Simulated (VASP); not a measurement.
# CuW (P4/mmm) in VASP: a series of runs, part 2 of 2

VASP 6.6.1.

### 3 Single point, PBEsol

The input, INCAR:

```
SYSTEM = CuW
ALGO = Normal
EDIFF = 1E-6
ENCUT = 600
GGA = PS
GGA_COMPAT = .False.
ISIF = 2
ISMEAR = -1
LASPH = .True.
LCHARG = .True.
LELF = .True.
LREAL = .False.
LVHAR = .True.
LWAVE = .False.
NBANDS = 33
NELM = 120
PREC = Accurate
SIGMA = 0.1
```

The input, KPOINTS:

```
k-points
0
Gamma
  5 6 6
  0 0 0
```

The input, POSCAR:

```
CuW
1.0
    3.9035453056      0.0000000000      0.0000000000
    0.0000000000      3.7249801650      0.0000000000
    0.0000000000      0.0000000000      3.7249801650
W Cu
2 2
Direct
    0.0000000000      0.0000000000      0.0000000000
    0.0000000000      0.5000000000      0.5000000000
    0.5000000000      0.0000000000      0.5000000000
    0.5000000000      0.5000000000      0.0000000000
```

Potentials or basis: VASP PAW PBE potentials, release 64 (W_sv, Cu).

Run with:

```sh
$ cat potpaw_PBE.64/W_sv/POTCAR potpaw_PBE.64/Cu/POTCAR > POTCAR
$ mpirun -np 1 vasp_std > vasp.out
```

OUTCAR:

```text
SYSTEM = CuW
   EDIFF = 1E-6
   ENCUT = 600
   GGA = PS
   ISIF = 2
   ISMEAR = -1
   LASPH = .True.
   LREAL = .False.
   NELM = 120
   PREC = Accurate

 ion  position               nearest neighbor table
   1  0.000  0.000  0.000-   2 2.63   2 2.63   2 2.63   2 2.63   3 2.70   4 2.70   4 2.70   3 2.70
                             3 2.70   4 2.70   3 2.70   4 2.70
   2  0.000  0.500  0.500-   1 2.63   1 2.63   1 2.63   1 2.63   4 2.70   4 2.70   3 2.70   3 2.70
                             3 2.70   4 2.70   4 2.70   3 2.70
   3  0.500  0.000  0.500-   4 2.63   4 2.63   4 2.63   4 2.63   2 2.70   2 2.70   1 2.70   1 2.70
                             1 2.70   2 2.70   1 2.70   2 2.70
   4  0.500  0.500  0.000-   3 2.63   3 2.63   3 2.63   3 2.63   2 2.70   1 2.70   1 2.70   2 2.70
                             1 2.70   2 2.70   2 2.70   1 2.70
[... 7 lines left out ...]
 A1 = (   0.0000000000,   3.7249801650,   0.0000000000)
 A2 = (   0.0000000000,   0.0000000000,   3.7249801650)
 A3 = (   3.9035453056,   0.0000000000,   0.0000000000)

Analysis of symmetry for initial positions (statically):
=====================================================================
 Subroutine PRICEL returns following result:

  LATTYP: Found a simple tetragonal cell.
 ALAT       =     2.6339587345
 C/A-ratio  =     1.4820070089

  Lattice vectors:

 A1 = (   0.0000000000,   1.8624900825,  -1.8624900825)
 A2 = (   0.0000000000,   1.8624900825,   1.8624900825)
 A3 = (   3.9035453056,   0.0000000000,   0.0000000000)

   2 primitive cells build up your supercell.

 Routine SETGRP: Setting up the symmetry group for a
 simple tetragonal supercell.

 Subroutine GETGRP returns: Found 16 space group operations
 (whereof 16 operations were pure point group operations)
 out of a pool of 16 trial point group operations.

The static configuration has the point symmetry D_4h.

Analysis of symmetry for dynamics (positions and initial velocities):
=====================================================================
 Subroutine PRICEL returns following result:

  LATTYP: Found a simple tetragonal cell.
 ALAT       =     2.6339587345
 C/A-ratio  =     1.4820070089

  Lattice vectors:

 A1 = (   0.0000000000,   1.8624900825,  -1.8624900825)
 A2 = (   0.0000000000,   1.8624900825,   1.8624900825)
 A3 = (   3.9035453056,   0.0000000000,   0.0000000000)

   2 primitive cells build up your supercell.

 Routine SETGRP: Setting up the symmetry group for a
 simple tetragonal supercell.

 Subroutine GETGRP returns: Found 16 space group operations
 (whereof 16 operations were pure point group operations)
 out of a pool of 16 trial point group operations.

The dynamic configuration has the point symmetry D_4h.

 Subroutine INISYM returns: Found 16 space group operations
 (whereof 16 operations are pure point group operations),
 and found     2 'primitive' translations

----------------------------------------------------------------------------------------

                                     Primitive cell

  volume of cell :      27.0818

  direct lattice vectors                    reciprocal lattice vectors
     0.000000000  1.862490082 -1.862490082     0.000000000  0.268457805 -0.268457805
     0.000000000  1.862490082  1.862490083     0.000000000  0.268457805  0.268457805
     3.903545306  0.000000000  0.000000000     0.256177378  0.000000000  0.000000000

  length of vectors
     2.633958734  2.633958734  3.903545306     0.379656669  0.379656669  0.256177378

[... 39 lines left out ...]
  0.400000  0.000000  0.000000      2.000000
  0.000000  0.166667  0.000000      4.000000
  0.200000  0.166667  0.000000      8.000000
  0.400000  0.166667  0.000000      8.000000
[... 16 lines left out ...]
  0.200000  0.333333  0.333333      8.000000
  0.400000  0.333333  0.333333      8.000000
 [... further k-points ...]
   k-points           NKPTS =     30   k-points in BZ     NKDIM =     30   number of bands    NBANDS=     33
   number of dos      NEDOS =    301   number of ions     NIONS =      4
   total plane-waves  NPLWV =  28800
   dimension x,y,z NGX =    32 NGY =   30 NGZ =   30
   dimension x,y,z NGXF=    64 NGYF=   60 NGZF=   60
   ions per type =               2   2
   NGX,Y,Z   is equivalent  to a cutoff of  13.63, 13.39, 13.39 a.u.
   NGXF,Y,Z  is equivalent  to a cutoff of  27.26, 26.78, 26.78 a.u.
 SYSTEM =  CuW
   PREC   = accura    normal or accurate (medium, high low for compatibility)
   ISTART =      0    job   : 0-new  1-cont  2-samecut
   ICHARG =      2    charge: 1-file 2-atom 10-const
   ISPIN  =      1    spin polarized calculation?
   LNONCOLLINEAR =      F non collinear calculations
   LSORBIT =      F    spin-orbit coupling
   LASPH  =      T    aspherical Exc in radial PAW
   ENCUT  =  600.0 eV  44.10 Ry    6.64 a.u.   7.80  7.44  7.44*2*pi/ulx,y,z
   NELM   =    120;   NELMIN=  2; NELMDL= -5     # of ELM steps
   EDIFF  = 0.1E-05   stopping-criterion for ELM
   LREAL  =      F    real-space projection
   EDIFFG = 0.1E-04   stopping-criterion for IOM
   NSW    =      0    number of steps for IOM
   IBRION =     -1    ionic relax: 0-MD 1-quasi-New 2-CG
   NFREE  =      0    steps in history (QN), initial steepest desc. (CG)
   ISIF   =      2    stress and relaxation
   ISYM   =      2    0-nonsym 1-usesym 2-fastsym
   POTIM  = 0.5000    time-step for ionic-motion
   TEBEG  =    0.0;   TEEND  =   0.0 temperature during run
   PSTRESS=    0.0 pullay stress
   NELECT =      50.0000    total number of electrons
   NUPDOWN=      -1.0000    fix difference up-down
   EMIN   =  10.00;   EMAX   =-10.00  energy-range for DOS
   EFERMI =   0.00;   METHOD = LEGACY
   ISMEAR =    -1;   SIGMA  =   0.10  broadening in eV -4-tet -1-fermi 0-gaus
   EFERMI_NEDOS =   21; number of points for ismear=-14 and -15
   IALGO  =     38    algorithm
   IMIX   =      4    mixing-type and parameters
     AMIX     =   0.40;   BMIX     =  1.00
     AMIX_MAG =   1.60;   BMIX_MAG =  1.00
  volume/ion in A,a.u.               =      13.54        91.38
  Fermi-wavevector in a.u.,A,eV,Ry     =   1.594027  3.012275 34.571361  2.540923
  Thomas-Fermi vector in A             =   2.692166
   LORBIT       =      0    0 simple, 1 ext, 2 COOP (PROOUT), +10 PAW based schemes
   GGA     = PS    functional components
   LHFCALC =     F    Hartree Fock is set to
   AEXX    =    0.0000 exact exchange contribution
   IVDW    =     0    specifies the selected vdW correction
   LEPSILON=     F    determine dielectric tensor
   LRPA    =     F    only Hartree local field effects (RPA)
 non-spin polarized calculation
  energy-cutoff  :      600.00
  volume of cell :       54.16
 maximum number of plane-waves:      1840
 NGX is ok and might be reduce to    32

 number of electron      50.0000030 magnetization

 Free energy of the ion-electron system (eV)
  ---------------------------------------------------
  ext. energy  EPLUGINS =         0.00000000
  ---------------------------------------------------
  free energy    TOTEN  =       -34.81531923 eV

  energy without entropy =      -34.73115847  energy(sigma->0) =      -34.77323885

 E-fermi :   9.8167     XC(G=0): -13.5282

 val. band max:        9.8102727769   @ k =   0.2000   0.1667   0.0000
 cond. band min:       9.8327482803   @ k =   0.0000   0.3333   0.3333
 fundamental gap:      0.0224755034
 Fermi energy:         9.8167388406

 k-point     1 :       0.0000    0.0000    0.0000
  band No.  band energies     occupation
      1     -64.0883      2.00000
      2     -63.8974      2.00000
      3     -28.7593      2.00000
      4     -28.7593      2.00000
      5     -28.4015      2.00000
      6     -28.1108      2.00000
[... 853 lines left out ...]
     32      14.2127      0.00000
     33      17.6999      0.00000

 [... further k-points ...]

------------------------ aborting loop because EDIFF is reached ----------------------------------------

  FORCE on cell =-STRESS in cart. coord.  units (eV):
  Direction    XX          YY          ZZ          XY          YZ          ZX
  --------------------------------------------------------------------------------------
  -------------------------------------------------------------------------------------
  Total        0.2398834      0.2969667      0.2969667      0.0000000      0.0000000      0.0000000
  in kB        7.0958371      8.7843812      8.7843812      0.0000000      0.0000000      0.0000000
  external PRESSURE =       8.2215332 kB  Pullay stress =       0.0000000 kB

 VOLUME and BASIS-vectors are now :
 -----------------------------------------------------------------------------
  energy-cutoff  :      600.00
  volume of cell :       54.16
      direct lattice vectors                 reciprocal lattice vectors
     3.903545306  0.000000000  0.000000000     0.256177378  0.000000000  0.000000000
     0.000000000  3.724980165  0.000000000     0.000000000  0.268457805  0.000000000
     0.000000000  0.000000000  3.724980165     0.000000000  0.000000000  0.268457805

 POSITION                                       TOTAL-FORCE (eV/Angst)
 -----------------------------------------------------------------------------------
      0.00000      0.00000      0.00000         0.000000     -0.000000     -0.000000
      0.00000      1.86249      1.86249         0.000000      0.000000     -0.000000
      1.95177      0.00000      1.86249        -0.000000     -0.000000      0.000000
      1.95177      1.86249      0.00000        -0.000000     -0.000000     -0.000000
 -----------------------------------------------------------------------------------
    total drift:                                0.000000     -0.000000     -0.000000

  FREE ENERGIE OF THE ION-ELECTRON SYSTEM (eV)
  ---------------------------------------------------
  free  energy   TOTEN  =       -34.8153192333 eV

  energy  without entropy=      -34.7311584722  energy(sigma->0) =      -34.77323885
```

stdout:

```text
POSCAR found type information on POSCAR W Cu
 POSCAR found :  2 types and       4 ions
 scaLAPACK will be used
 -----------------------------------------------------------------------------
|                                                                             |
|                                                                             |
|     You enforced a specific xc type in the INCAR file but a different       |
|     I HOPE YOU KNOW WHAT YOU ARE DOING!                                     |
|                                                                             |
 -----------------------------------------------------------------------------

 LDA part: xc-table for (Slater+PW92), standard interpolation
 POSCAR, INCAR and KPOINTS ok, starting setup
 FFT: planning ... GRIDC
 FFT: planning ... GRID_SOFT
 FFT: planning ... GRID
 WAVECAR not read
 entering main loop
```

Wall time 32 s (1 thread of Intel Xeon 8481C, shared host); peak memory 0.21 GiB.

What came out:

```yaml
Free_energy: -34.8153 eV
Pressure: 0.8 GPa
Band_gap_on_the_k_mesh: zero (bands 25 and 26 overlap by 1.97 eV)
```

Stress tensor (GPa, compression positive):
```
0.71 0.00 0.00
0.00 0.88 0.00
0.00 0.00 0.88
```

Levels at points of the mesh, in eV from the Fermi level:
```tsv
k point	band 21	band 22	band 23	band 24	band 25	band 26	band 27	band 28	band 29	band 30
(0.00, 0.00, 0.00)	-1.67	-1.65	0.58	0.58	1.44	1.78	2.27	2.27	3.19	3.19
(0.00, 0.50, 0.00)	-1.15	-1.15	-0.50	-0.50	-0.35	-0.35	0.92	0.92	1.44	1.44
(0.00, 0.50, 0.50)	-2.90	-2.90	-2.49	-2.49	-0.53	-0.53	1.08	1.08	3.29	3.29
```

Caveat: the PAW data sets were made with another functional, which shifts forces and pressure a little; spin-orbit coupling is left out, which moves the levels of the heavy elements.

The gap in the log of VASP goes by the Fermi energy; the results here count the filled bands.